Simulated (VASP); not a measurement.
# ZrSe2 (P-3m1) in VASP: single point with PBE

Aim: the single point of ZrSe2 with PBE.

Everything below comes from runs of VASP 6.6.1. Logs are shortened: lines on timing, memory, paths and dates and some standing lists are left out, and cuts for length are marked.

## (1) The cell of the first run

It takes space group P-3m1 (No. 164, trigonal). The conventional cell has a = 3.798 Å, b = 3.798 Å, c = 6.192 Å, α = 90.00°, β = 90.00°, γ = 120.00°. Within 3.5 Å of Zr (site symmetry -3m) lie 6 Se at 2.68 Å. Within 3.5 Å of Se (site symmetry 3m) lie 3 Zr at 2.68 Å.

## (2) Single point, PBE

Contents of INCAR:

```
SYSTEM = ZrSe2
PREC     = Accurate       ! precision mode
ENCUT    = 500            ! plane-wave cutoff, eV
EDIFF    = 1E-6           ! SCF threshold, eV
ISMEAR   = 0              ! smearing method
SIGMA    = 0.05           ! smearing width, eV
LREAL    = .False.        ! projectors in reciprocal space
LASPH    = .True.         ! aspherical terms in the spheres
NELM     = 120            ! most SCF steps
ALGO     = Normal         ! electronic algorithm
ISIF     = 2              ! what is computed and relaxed
LWAVE    = .False.        ! write WAVECAR
LCHARG   = .True.         ! write CHGCAR
GGA      = PE             ! functional
LELF     = .True.         ! ELF
LVHAR    = .True.       
NBANDS   = 60             ! bands
GGA_COMPAT= .False.
```

Contents of KPOINTS:

```
Automatic mesh
0
Gamma
  2 2 2
  0 0 0
```

Contents of POSCAR:

```
ZrSe2
1.0
    7.5959994416      0.0000000000      0.0000000000
   -3.7979997208      6.5783284836      0.0000000000
    0.0000000000      0.0000000000      6.1920000000
Zr Se
4 8
Direct
    0.0000000000      0.0000000000      0.0000000000
    0.0000000000      0.5000000000      0.0000000000
    0.5000000000      0.0000000000      0.0000000000
    0.5000000000      0.5000000000      0.0000000000
    0.1666666667      0.3333333333      0.2500000000
    0.3333333333      0.1666666667      0.7500000000
    0.1666666667      0.8333333333      0.2500000000
    0.3333333333      0.6666666667      0.7500000000
    0.6666666667      0.3333333333      0.2500000000
    0.8333333333      0.1666666667      0.7500000000
    0.6666666667      0.8333333333      0.2500000000
    0.8333333333      0.6666666667      0.7500000000
```

Potentials or basis: VASP PAW PBE potentials, release 64 (Zr_sv, Se).

The run is started by

```
$ cat potpaw_PBE.64/Zr_sv/POTCAR potpaw_PBE.64/Se/POTCAR > POTCAR
$ mpirun -np 1 vasp_std > vasp.out
```

OUTCAR:

```text
SYSTEM = ZrSe2
   PREC = Accurate
   ENCUT = 500
   EDIFF = 1E-6
   ISMEAR = 0
   LREAL = .False.
   LASPH = .True.
   NELM = 120
   ISIF = 2
   GGA = PE

 ion  position               nearest neighbor table
   1  0.000  0.000  0.000-   6 2.68  11 2.68   5 2.68  12 2.68   7 2.68  10 2.68   3 3.80   3 3.80
                             4 3.80   2 3.80   2 3.80   4 3.80
   2  0.000  0.500  0.000-   8 2.68   9 2.68   7 2.68  10 2.68   5 2.68  12 2.68   4 3.80   4 3.80
                             1 3.80   1 3.80   3 3.80   3 3.80
   3  0.500  0.000  0.000-   7 2.68  10 2.68   9 2.68   8 2.68   6 2.68  11 2.68   1 3.80   1 3.80
                             4 3.80   4 3.80   2 3.80   2 3.80
   4  0.500  0.500  0.000-   5 2.68  12 2.68  11 2.68   6 2.68   8 2.68   9 2.68   2 3.80   2 3.80
                             3 3.80   3 3.80   1 3.80   1 3.80
   5  0.167  0.333  0.250-   4 2.68   1 2.68   2 2.68
   6  0.333  0.167  0.750-   1 2.68   4 2.68   3 2.68
   7  0.167  0.833  0.250-   3 2.68   2 2.68   1 2.68
   8  0.333  0.667  0.750-   2 2.68   3 2.68   4 2.68
   9  0.667  0.333  0.250-   2 2.68   3 2.68   4 2.68
  10  0.833  0.167  0.750-   3 2.68   2 2.68   1 2.68
  11  0.667  0.833  0.250-   1 2.68   4 2.68   3 2.68
  12  0.833  0.667  0.750-   4 2.68   1 2.68   2 2.68

  LATTYP: Found a hexagonal cell.
 ALAT       =     7.5959994416
 C/A-ratio  =     0.8151659367

  Lattice vectors:

 A1 = (   7.5959994416,   0.0000000000,   0.0000000000)
 A2 = (  -3.7979997208,   6.5783284836,   0.0000000000)
 A3 = (   0.0000000000,   0.0000000000,   6.1920000000)

Analysis of symmetry for initial positions (statically):
=====================================================================
 Subroutine PRICEL returns following result:

  LATTYP: Found a hexagonal cell.
 ALAT       =     3.7979997208
 C/A-ratio  =     1.6303318734

  Lattice vectors:

 A1 = (   3.7979997208,   0.0000000000,   0.0000000000)
 A2 = (  -1.8989998604,   3.2891642418,   0.0000000000)
 A3 = (   0.0000000000,   0.0000000000,   6.1920000000)

   4 primitive cells build up your supercell.

 Routine SETGRP: Setting up the symmetry group for a
 hexagonal supercell.

 Subroutine GETGRP returns: Found 12 space group operations
 (whereof 12 operations were pure point group operations)
 out of a pool of 24 trial point group operations.

The static configuration has the point symmetry D_3d.

Analysis of symmetry for dynamics (positions and initial velocities):
=====================================================================
 Subroutine PRICEL returns following result:

  LATTYP: Found a hexagonal cell.
 ALAT       =     3.7979997208
 C/A-ratio  =     1.6303318734

  Lattice vectors:

 A1 = (   3.7979997208,   0.0000000000,   0.0000000000)
 A2 = (  -1.8989998604,   3.2891642418,   0.0000000000)
 A3 = (   0.0000000000,   0.0000000000,   6.1920000000)

   4 primitive cells build up your supercell.

 Routine SETGRP: Setting up the symmetry group for a
 hexagonal supercell.

 Subroutine GETGRP returns: Found 12 space group operations
 (whereof 12 operations were pure point group operations)
 out of a pool of 24 trial point group operations.

The dynamic configuration has the point symmetry D_3d.

 Subroutine INISYM returns: Found 12 space group operations
 (whereof 12 operations are pure point group operations),
 and found     4 'primitive' translations

----------------------------------------------------------------------------------------

                                     Primitive cell

  volume of cell :      77.3520

  direct lattice vectors                    reciprocal lattice vectors
     3.797999721  0.000000000  0.000000000     0.263296491  0.152014300  0.000000000
    -1.898999860  3.289164242  0.000000000     0.000000000  0.304028600  0.000000000
     0.000000000  0.000000000  6.192000000     0.000000000  0.000000000  0.161498708

  length of vectors
     3.797999721  3.797999721  6.192000000     0.304028600  0.304028600  0.161498708

  position of ions in fractional coordinates (direct lattice)
     0.000000000  0.000000000  0.000000000
     0.333333333  0.666666667  0.250000000
     0.666666667  0.333333333  0.750000000

  ion indices of the primitive-cell ions
   primitive index   ion index
                 1           1
                 2           7
                 3          10

----------------------------------------------------------------------------------------

 KPOINTS: Automatic mesh

Automatic generation of k-mesh.
 Grid dimensions read from file:
 generate k-points for:    2    2    2

 Generating k-lattice:

  Cartesian coordinates                     Fractional coordinates (reciprocal lattice)
     0.065824123  0.038003575  0.000000000     0.500000000  0.000000000  0.000000000
     0.000000000  0.076007150  0.000000000     0.000000000  0.500000000  0.000000000
     0.000000000  0.000000000  0.080749354     0.000000000  0.000000000  0.500000000

  Length of vectors
     0.076007150  0.076007150  0.080749354

  Shift w.r.t. Gamma in fractional coordinates (k-lattice)
     0.000000000  0.000000000  0.000000000

 Subroutine IBZKPT returns following result:
 ===========================================

 Found      4 irreducible k-points:

 Following reciprocal coordinates:
            Coordinates               Weight
  0.000000  0.000000  0.000000      1.000000
  0.500000  0.000000  0.000000      3.000000
  0.000000  0.000000  0.500000      1.000000
  0.500000  0.000000  0.500000      3.000000
   k-points           NKPTS =      4   k-points in BZ     NKDIM =      4   number of bands    NBANDS=     60
   number of dos      NEDOS =    301   number of ions     NIONS =     12
   total plane-waves  NPLWV = 150528
   dimension x,y,z NGX =    56 NGY =   56 NGZ =   48
   dimension x,y,z NGXF=   112 NGYF=  112 NGZF=   96
   ions per type =               4   8
   NGX,Y,Z   is equivalent  to a cutoff of  12.26, 12.26, 12.89 a.u.
   NGXF,Y,Z  is equivalent  to a cutoff of  24.51, 24.51, 25.77 a.u.
 SYSTEM =  ZrSe2
   PREC   = accura    normal or accurate (medium, high low for compatibility)
   ISTART =      0    job   : 0-new  1-cont  2-samecut
   ICHARG =      2    charge: 1-file 2-atom 10-const
   ISPIN  =      1    spin polarized calculation?
   LNONCOLLINEAR =      F non collinear calculations
   LSORBIT =      F    spin-orbit coupling
   LASPH  =      T    aspherical Exc in radial PAW
   ENCUT  =  500.0 eV  36.75 Ry    6.06 a.u.  13.85 13.85 11.29*2*pi/ulx,y,z
   NELM   =    120;   NELMIN=  2; NELMDL= -5     # of ELM steps
   EDIFF  = 0.1E-05   stopping-criterion for ELM
   LREAL  =      F    real-space projection
   EDIFFG = 0.1E-04   stopping-criterion for IOM
   NSW    =      0    number of steps for IOM
   IBRION =     -1    ionic relax: 0-MD 1-quasi-New 2-CG
   NFREE  =      0    steps in history (QN), initial steepest desc. (CG)
   ISIF   =      2    stress and relaxation
   ISYM   =      2    0-nonsym 1-usesym 2-fastsym
   POTIM  = 0.5000    time-step for ionic-motion
   TEBEG  =    0.0;   TEEND  =   0.0 temperature during run
   PSTRESS=    0.0 pullay stress
   NELECT =      96.0000    total number of electrons
   NUPDOWN=      -1.0000    fix difference up-down
   EMIN   =  10.00;   EMAX   =-10.00  energy-range for DOS
   EFERMI =   0.00;   METHOD = LEGACY
   ISMEAR =     0;   SIGMA  =   0.05  broadening in eV -4-tet -1-fermi 0-gaus
   EFERMI_NEDOS =   21; number of points for ismear=-14 and -15
   IALGO  =     38    algorithm
   IMIX   =      4    mixing-type and parameters
     AMIX     =   0.40;   BMIX     =  1.00
     AMIX_MAG =   1.60;   BMIX_MAG =  1.00
  volume/ion in A,a.u.               =      25.78       174.00
  Fermi-wavevector in a.u.,A,eV,Ry     =   1.108293  2.094371 16.712232  1.228314
  Thomas-Fermi vector in A             =   2.244819
   LORBIT       =      0    0 simple, 1 ext, 2 COOP (PROOUT), +10 PAW based schemes
   GGA     = PE    functional components
   LHFCALC =     F    Hartree Fock is set to
   AEXX    =    0.0000 exact exchange contribution
   IVDW    =     0    specifies the selected vdW correction
   LEPSILON=     F    determine dielectric tensor
   LRPA    =     F    only Hartree local field effects (RPA)
 non-spin polarized calculation
 Gauss-broadening in eV      SIGMA  =   0.05
  energy-cutoff  :      500.00
  volume of cell :      309.41
 maximum number of plane-waves:      7865
 NGX is ok and might be reduce to    56

 number of electron      96.0000007 magnetization

 Free energy of the ion-electron system (eV)
  ---------------------------------------------------
  ext. energy  EPLUGINS =         0.00000000
  ---------------------------------------------------
  free energy    TOTEN  =       -77.82914016 eV

  energy without entropy =      -77.82913990  energy(sigma->0) =      -77.82914003

 E-fermi :   4.4257     XC(G=0):  -9.4420

 val. band max:        4.2658050502   @ k =   0.0000   0.0000   0.0000
 cond. band min:       4.5936055497   @ k =   0.0000   0.0000   0.5000
 fundamental gap:      0.3278004995
 Fermi energy:         4.4256909071

 k-point     1 :       0.0000    0.0000    0.0000
  band No.  band energies     occupation
      1     -45.2924      2.00000
      2     -45.2805      2.00000
      3     -45.2805      2.00000
      4     -45.2805      2.00000
      5     -23.4040      2.00000
      6     -23.4040      2.00000
[... 52 lines left out ...]
     59       7.0583      0.00000
     60       7.0583      0.00000

 k-point     2 :       0.5000    0.0000    0.0000
  band No.  band energies     occupation
      1     -45.2865      2.00000
      2     -45.2865      2.00000
      3     -45.2805      2.00000
      4     -45.2805      2.00000
      5     -23.3681      2.00000
      6     -23.3681      2.00000
[... 52 lines left out ...]
     59       6.8551      0.00000
     60       6.8551      0.00000

 k-point     3 :       0.0000    0.0000    0.5000
  band No.  band energies     occupation
      1     -45.2924      2.00000
      2     -45.2805      2.00000
      3     -45.2805      2.00000
      4     -45.2805      2.00000
      5     -23.4039      2.00000
      6     -23.4039      2.00000
[... 52 lines left out ...]
     59       7.0424      0.00000
     60       7.0424      0.00000

 k-point     4 :       0.5000    0.0000    0.5000
  band No.  band energies     occupation
      1     -45.2865      2.00000
      2     -45.2865      2.00000
      3     -45.2805      2.00000
      4     -45.2805      2.00000
      5     -23.3681      2.00000
      6     -23.3681      2.00000
[... 52 lines left out ...]
     59       6.9103      0.00000
     60       6.9103      0.00000

------------------------ aborting loop because EDIFF is reached ----------------------------------------

  FORCE on cell =-STRESS in cart. coord.  units (eV):
  Direction    XX          YY          ZZ          XY          YZ          ZX
  --------------------------------------------------------------------------------------
  -------------------------------------------------------------------------------------
  Total        4.3508331      4.3508331      5.7704951      0.0000000      0.0000000     -0.0000000
  in kB       22.5295011     22.5295011     29.8808006      0.0000000      0.0000000     -0.0000000
  external PRESSURE =      24.9799342 kB  Pullay stress =       0.0000000 kB

 VOLUME and BASIS-vectors are now :
 -----------------------------------------------------------------------------
  energy-cutoff  :      500.00
  volume of cell :      309.41
      direct lattice vectors                 reciprocal lattice vectors
     7.595999442  0.000000000  0.000000000     0.131648246  0.076007150  0.000000000
    -3.797999721  6.578328484  0.000000000     0.000000000  0.152014300  0.000000000
     0.000000000  0.000000000  6.192000000     0.000000000  0.000000000  0.161498708

 POSITION                                       TOTAL-FORCE (eV/Angst)
 -----------------------------------------------------------------------------------
      0.00000      0.00000      0.00000        -0.000000      0.000000      0.000000
     -1.89900      3.28916      0.00000        -0.000000      0.000000      0.000000
      3.79800      0.00000      0.00000        -0.000000      0.000000      0.000000
      1.89900      3.28916      0.00000        -0.000000      0.000000      0.000000
      0.00000      2.19278      1.54800        -0.000000     -0.000000      0.254010
      1.89900      1.09639      4.64400         0.000000     -0.000000     -0.254010
     -1.89900      5.48194      1.54800        -0.000000      0.000000      0.254010
     -0.00000      4.38555      4.64400         0.000000     -0.000000     -0.254010
      3.79800      2.19278      1.54800        -0.000000      0.000000      0.254010
      5.69700      1.09639      4.64400         0.000000     -0.000000     -0.254010
      1.89900      5.48194      1.54800         0.000000      0.000000      0.254010
      3.79800      4.38555      4.64400        -0.000000      0.000000     -0.254010
 -----------------------------------------------------------------------------------
    total drift:                               -0.000000      0.000000      0.000000

  FREE ENERGIE OF THE ION-ELECTRON SYSTEM (eV)
  ---------------------------------------------------
  free  energy   TOTEN  =       -77.8291401606 eV

  energy  without entropy=      -77.8291398989  energy(sigma->0) =      -77.82914003
```

Wall time 2.1 min (1 thread of Intel Xeon Platinum 8259CL at 2.50GHz (Skylake/Cascade Lake), shared host); peak memory 0.38 GiB.

What came out:

```
Free energy            : -77.8291 eV
Pressure               : 2.5 GPa
Largest force          : 0.254 eV/Å
Band gap on the k mesh : 0.33 eV
```

Forces on the atoms (eV/Å):
```
Zr   0.000  0.000  0.000
Zr   0.000  0.000  0.000
Zr   0.000  0.000  0.000
Zr   0.000  0.000  0.000
Se   0.000  0.000  0.254
Se   0.000  0.000 -0.254
Se   0.000  0.000  0.254
Se   0.000  0.000 -0.254
Se   0.000  0.000  0.254
Se   0.000  0.000 -0.254
Se   0.000  0.000  0.254
Se   0.000  0.000 -0.254
```

Stress tensor (GPa, compression positive):
```
2.25 0.00 0.00
0.00 2.25 0.00
0.00 0.00 2.99
```

Caveat: the k points lie up to 0.51 Å⁻¹ apart; semilocal functionals underestimate gaps, and a narrow one can read as zero; this functional lacks dispersion, which binds layers or chains, so the pressure and a relaxed spacing across them are unreliable.
